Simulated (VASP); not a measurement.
A run of VASP 6.6.1:

File INCAR:

```
SYSTEM = ZrCl5
PREC = Accurate ; ENCUT = 520
EDIFF = 1E-6 ; ISMEAR = 0
SIGMA = 0.1 ; LREAL = .FALSE.
LASPH = .TRUE. ; NELM = 150
ALGO = Normal ; ISIF = 2
LWAVE = .FALSE. ; LCHARG = .TRUE.
ISPIN = 2 ; MAGMOM = 1 0 0 0 0 0
LORBIT = 11 ; LMAXMIX = 4
GGA = PE ; LELF = .TRUE.
LVHAR = .TRUE. ; NBANDS = 36
```

The input KPOINTS:

```
Automatic mesh
0
G
  3 3 4
  0 0 0
```

File POSCAR:

```
ZrCl5
1.0
    8.0892196187      0.0000000000      0.0000000000
   -4.0446098093      7.0054696866      0.0000000000
    0.0000000000      0.0000000000      5.1196262730
Zr Cl
1 5
Direct
    0.3333333333      0.6666666667      0.0000000000
    0.1664074982      0.8335925018      0.0000000000
    0.1664074982      0.3328149964      0.0000000000
    0.6671850036      0.8335925018      0.0000000000
    0.0000000000      0.0000000000      0.5000000000
    0.3333333333      0.6666666667      0.5000000000
```

Potentials or basis: VASP PAW PBE potentials, release 64 (Zr_sv, Cl).

Launch:

```bash
$ cat potpaw_PBE.64/Zr_sv/POTCAR potpaw_PBE.64/Cl/POTCAR > POTCAR
$ mpirun -np 1 vasp_std > vasp.out
```

Hardware: 1 thread of Intel Xeon 8259CL, with other jobs on the host.

How long does it take, and how much memory?

Run time: 7.3 min on 1 thread of Intel Xeon 8259CL (shared host), peak memory 0.52 GiB. Counts: scf iterations 18, k points 9.
